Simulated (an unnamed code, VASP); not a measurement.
One calculation of MnCrSe3, two programs

```
Mn Cr Se
1.0
     4.54609    0.00000    0.00000
     0.00000    4.54609    0.00000
     0.00000    0.00000    4.54609
Mn Cr Se
1 1 3
Direct
  0.50000 0.50000 0.50000
  0.00000 0.00000 0.00000
  0.50000 0.00000 0.00000
  0.00000 0.50000 0.00000
  0.00000 0.00000 0.50000
```

Change from the starting cell: species swapped into the RbCuBr3 type (Pm-3m, No. 221).

Alike in both runs: task single point; functional PBE; k mesh 4 × 4 × 4; occupations gaussian, width 0.1 eV; collinear spin.

|  | VASP | unnamed code |
| --- | --- | --- |
| version | VASP 6.6.1 | unnamed code |
| potentials or method | VASP PAW PBE potentials, release 64 (Mn_pv, Cr_pv, Se), cutoff 500 eV | scalar-relativistic, plane waves, PAW |
| valence electrons in the cell | 43 | 77 |

|  | VASP | unnamed code | unnamed code less VASP |
| --- | --- | --- | --- |
| gap on the k mesh at the Fermi level (eV) | none | none | - |
| pressure (GPa) | 16.2 | 16.2 | -0.05 |
| net moment per atom (μB) | 1.39 | 1.39 | 0.000 |
| size of the moment on the site where the two differ most (μB) | 4.44 | 4.67 | +0.238 |

Site moments also hang on the region over which each program counts them. A gap of «none» marks a metal or a gap that the smearing closes. With one functional, cell and mesh, what is left measures potentials, basis and numerics. VASP's potentials hold 43 valence electrons a cell and the unnamed code's 77, so a difference there can come from the potentials and not from the codes.

Run times:

|  | VASP | unnamed code |
| --- | --- | --- |
| wall time | not given | 11 s |
| run on | 1 core | 1 thread |
| processor | AMD EPYC 7R13 | Arm Neoverse V1 |
| launch command | `mpirun -np 1 vasp_std > vasp.out` | `dft run input.yaml --threads 1 --pin off --max-ram 2048MiB --backend cpu --events-out ev --progress --plain --runs-dir out` |

Each time is that of a single run on a host shared with other jobs, which can slow it. A time includes anything else that the run computed. The unnamed code was a development build. These times show the scale of the cost.
